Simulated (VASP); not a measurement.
# CdS (P6_3mc) in VASP: notebook, part 2 of 2

VASP 6.6.1.

### 3 Single point, PBE

Contents of INCAR:

```
PREC = Accurate
ENCUT = 500
EDIFF = 1E-6
ISMEAR = 0
SIGMA = 0.01
LREAL = F
LASPH = T
NELM = 120
ALGO = Normal
ISIF = 2
LWAVE = F
LCHARG = T
GGA = PE
LELF = T
LVHAR = T
NBANDS = 26
GGA_COMPAT = F
```

Contents of KPOINTS:

```
Automatic mesh
0
Gamma
  6 6 2
```

Contents of POSCAR:

```
CdS
1.0
    4.1239035072      0.0000000000      0.0000000000
   -2.0619517536      3.5714052000      0.0000000000
    0.0000000000      0.0000000000      6.7094544582
Cd S
2 2
Direct
    0.3333333333      0.6666666667     -0.0007826694
    0.6666666667      0.3333333333      0.4992173306
    0.3333333333      0.6666666667      0.3757826694
    0.6666666667      0.3333333333      0.8757826694
```

Potentials or basis: VASP PAW PBE potentials, release 64 (Cd, S).

Command:

```bash
> cat potpaw_PBE.64/Cd/POTCAR potpaw_PBE.64/S/POTCAR > POTCAR
> mpirun -np 1 vasp_std > vasp.out
```

OUTCAR:

```text
PREC = Accurate
   ENCUT = 500
   EDIFF = 1E-6
   ISMEAR = 0
   LREAL = F
   LASPH = T
   NELM = 120
   ISIF = 2
   GGA = PE

 ion  position               nearest neighbor table
   1  0.333  0.667  0.999-   4 2.52   4 2.52   4 2.52   3 2.53
   2  0.667  0.333  0.499-   3 2.52   3 2.52   3 2.52   4 2.53
   3  0.333  0.667  0.376-   2 2.52   2 2.52   2 2.52   1 2.53
   4  0.667  0.333  0.876-   1 2.52   1 2.52   1 2.52   2 2.53

  LATTYP: Found a hexagonal cell.
 ALAT       =     4.1239035072
 C/A-ratio  =     1.6269668886

  Lattice vectors:

 A1 = (   4.1239035072,   0.0000000000,   0.0000000000)
 A2 = (  -2.0619517536,   3.5714052000,   0.0000000000)
 A3 = (   0.0000000000,   0.0000000000,   6.7094544582)

Analysis of symmetry for initial positions (statically):
=====================================================================
 Subroutine PRICEL returns:
 Original cell was already a primitive cell.

 Routine SETGRP: Setting up the symmetry group for a
 hexagonal supercell.

 Subroutine GETGRP returns: Found 12 space group operations
 (whereof  6 operations were pure point group operations)
 out of a pool of 24 trial point group operations.

The static configuration has the point symmetry C_3v.
 The point group associated with its full space group is C_6v.

Analysis of symmetry for dynamics (positions and initial velocities):
=====================================================================
 Subroutine PRICEL returns:
 Original cell was already a primitive cell.

 Routine SETGRP: Setting up the symmetry group for a
 hexagonal supercell.

 Subroutine GETGRP returns: Found 12 space group operations
 (whereof  6 operations were pure point group operations)
 out of a pool of 24 trial point group operations.

The dynamic configuration has the point symmetry C_3v.
 The point group associated with its full space group is C_6v.

 Subroutine INISYM returns: Found 12 space group operations
 (whereof  6 operations are pure point group operations),
 and found     1 'primitive' translations

----------------------------------------------------------------------------------------

                                     Primitive cell

  volume of cell :      98.8177

  direct lattice vectors                    reciprocal lattice vectors
     4.123903507  0.000000000  0.000000000     0.242488700  0.140000916  0.000000000
    -2.061951754  3.571405200  0.000000000     0.000000000  0.280001832  0.000000000
     0.000000000  0.000000000  6.709454458     0.000000000  0.000000000  0.149043414

  length of vectors
     4.123903507  4.123903507  6.709454458     0.280001832  0.280001832  0.149043414

  position of ions in fractional coordinates (direct lattice)
     0.333333333  0.666666667  0.999217331
     0.666666667  0.333333333  0.499217331
     0.333333333  0.666666667  0.375782669
     0.666666667  0.333333333  0.875782669

  ion indices of the primitive-cell ions
   primitive index   ion index
                 1           1
                 2           2
                 3           3
                 4           4

[... 25 lines left out ...]

 Following reciprocal coordinates:
            Coordinates               Weight
  0.000000  0.000000  0.000000      1.000000
  0.166667  0.000000  0.000000      6.000000
  0.333333  0.000000  0.000000      6.000000
  0.500000  0.000000  0.000000      3.000000
  0.166667  0.166667  0.000000      6.000000
  0.333333  0.166667  0.000000     12.000000
  0.333333  0.333333  0.000000      2.000000
  0.000000  0.000000  0.500000      1.000000
  0.166667  0.000000  0.500000      6.000000
  0.333333  0.000000  0.500000      6.000000
  0.500000  0.000000  0.500000      3.000000
  0.166667  0.166667  0.500000      6.000000
  0.333333  0.166667  0.500000     12.000000
  0.333333  0.333333  0.500000      2.000000
   k-points           NKPTS =     14   k-points in BZ     NKDIM =     14   number of bands    NBANDS=     26
   number of dos      NEDOS =    301   number of ions     NIONS =      4
   total plane-waves  NPLWV =  45000
   dimension x,y,z NGX =    30 NGY =   30 NGZ =   50
   dimension x,y,z NGXF=    60 NGYF=   60 NGZF=  100
   ions per type =               2   2
   NGX,Y,Z   is equivalent  to a cutoff of  12.09, 12.09, 12.39 a.u.
   NGXF,Y,Z  is equivalent  to a cutoff of  24.19, 24.19, 24.78 a.u.
 SYSTEM =  unknown system
   PREC   = accura    normal or accurate (medium, high low for compatibility)
   ISTART =      0    job   : 0-new  1-cont  2-samecut
   ICHARG =      2    charge: 1-file 2-atom 10-const
   ISPIN  =      1    spin polarized calculation?
   LNONCOLLINEAR =      F non collinear calculations
   LSORBIT =      F    spin-orbit coupling
   LASPH  =      T    aspherical Exc in radial PAW
   ENCUT  =  500.0 eV  36.75 Ry    6.06 a.u.   7.52  7.52 12.23*2*pi/ulx,y,z
   NELM   =    120;   NELMIN=  2; NELMDL= -5     # of ELM steps
   EDIFF  = 0.1E-05   stopping-criterion for ELM
   LREAL  =      F    real-space projection
   EDIFFG = 0.1E-04   stopping-criterion for IOM
   NSW    =      0    number of steps for IOM
   IBRION =     -1    ionic relax: 0-MD 1-quasi-New 2-CG
   NFREE  =      0    steps in history (QN), initial steepest desc. (CG)
   ISIF   =      2    stress and relaxation
   ISYM   =      2    0-nonsym 1-usesym 2-fastsym
   POTIM  = 0.5000    time-step for ionic-motion
   TEBEG  =    0.0;   TEEND  =   0.0 temperature during run
   PSTRESS=    0.0 pullay stress
   NELECT =      36.0000    total number of electrons
   NUPDOWN=      -1.0000    fix difference up-down
   EMIN   =  10.00;   EMAX   =-10.00  energy-range for DOS
   EFERMI =   0.00;   METHOD = LEGACY
   ISMEAR =     0;   SIGMA  =   0.01  broadening in eV -4-tet -1-fermi 0-gaus
   EFERMI_NEDOS =   21; number of points for ismear=-14 and -15
   IALGO  =     38    algorithm
   IMIX   =      4    mixing-type and parameters
     AMIX     =   0.40;   BMIX     =  1.00
     AMIX_MAG =   1.60;   BMIX_MAG =  1.00
  volume/ion in A,a.u.               =      24.70       166.71
  Fermi-wavevector in a.u.,A,eV,Ry     =   1.169223  2.209511 18.600289  1.367083
  Thomas-Fermi vector in A             =   2.305699
   LORBIT       =      0    0 simple, 1 ext, 2 COOP (PROOUT), +10 PAW based schemes
   GGA     = PE    functional components
   LHFCALC =     F    Hartree Fock is set to
   AEXX    =    0.0000 exact exchange contribution
   IVDW    =     0    specifies the selected vdW correction
   LEPSILON=     F    determine dielectric tensor
   LRPA    =     F    only Hartree local field effects (RPA)
 non-spin polarized calculation
 Gauss-broadening in eV      SIGMA  =   0.01
  energy-cutoff  :      500.00
  volume of cell :       98.82
 maximum number of plane-waves:      2539
   NGX = 15   NGY = 15   NGZ = 25

 number of electron      35.9999992 magnetization

 Free energy of the ion-electron system (eV)
  ---------------------------------------------------
  ext. energy  EPLUGINS =         0.00000000
  ---------------------------------------------------
  free energy    TOTEN  =       -12.23482633 eV

  energy without entropy =      -12.23482633  energy(sigma->0) =      -12.23482633

 E-fermi :   1.4382     XC(G=0):  -9.1631

 val. band max:        1.3484614787   @ k =   0.0000   0.0000   0.0000
 cond. band min:       2.5871544268   @ k =   0.0000   0.0000   0.0000
 fundamental gap:      1.2386929481
 Fermi energy:         1.4382028048

 k-point     1 :       0.0000    0.0000    0.0000
  band No.  band energies     occupation
      1     -11.0502      2.00000
      2     -10.6139      2.00000
      3      -6.3741      2.00000
      4      -6.3680      2.00000
      5      -6.3680      2.00000
      6      -6.2824      2.00000
[... 395 lines left out ...]
     25      10.6956      0.00000
     26      10.6956      0.00000

------------------------ aborting loop because EDIFF is reached ----------------------------------------

  FORCE on cell =-STRESS in cart. coord.  units (eV):
  Direction    XX          YY          ZZ          XY          YZ          ZX
  --------------------------------------------------------------------------------------
  -------------------------------------------------------------------------------------
  Total        2.1530846      2.1530846      2.1393460      0.0000000      0.0000000      0.0000000
  in kB       34.9089547     34.9089547     34.6862047      0.0000000      0.0000000      0.0000000
  external PRESSURE =      34.8347047 kB  Pullay stress =       0.0000000 kB

 VOLUME and BASIS-vectors are now :
 -----------------------------------------------------------------------------
  energy-cutoff  :      500.00
  volume of cell :       98.82
      direct lattice vectors                 reciprocal lattice vectors
     4.123903507  0.000000000  0.000000000     0.242488700  0.140000916  0.000000000
    -2.061951754  3.571405200  0.000000000     0.000000000  0.280001832  0.000000000
     0.000000000  0.000000000  6.709454458     0.000000000  0.000000000  0.149043414

 POSITION                                       TOTAL-FORCE (eV/Angst)
 -----------------------------------------------------------------------------------
     -0.00000      2.38094      6.70420        -0.000000     -0.000000      0.004546
      2.06195      1.19047      3.34948         0.000000      0.000000      0.004546
     -0.00000      2.38094      2.52130        -0.000000      0.000000     -0.004546
      2.06195      1.19047      5.87602         0.000000     -0.000000     -0.004546
 -----------------------------------------------------------------------------------
    total drift:                               -0.000000      0.000000      0.000048

  FREE ENERGIE OF THE ION-ELECTRON SYSTEM (eV)
  ---------------------------------------------------
  free  energy   TOTEN  =       -12.2348263325 eV

  energy  without entropy=      -12.2348263325  energy(sigma->0) =      -12.23482633
```

Wall time 29 s (1 thread of Intel Xeon 8481C, shared host); peak memory 0.2 GiB.

What came out:

* Free energy: -12.2348 eV
* Pressure: 3.5 GPa
* Largest force: 0.005 eV/Å
* Band gap on the k mesh: 1.24 eV

Forces on the atoms (eV/Å):
```
Cd   0.000  0.000  0.005
Cd   0.000  0.000  0.005
S    0.000  0.000 -0.005
S    0.000  0.000 -0.005
```

Caveat: the k points lie up to 0.47 Å⁻¹ apart. A hybrid or GW would open this gap; PBE tends to underestimate it.
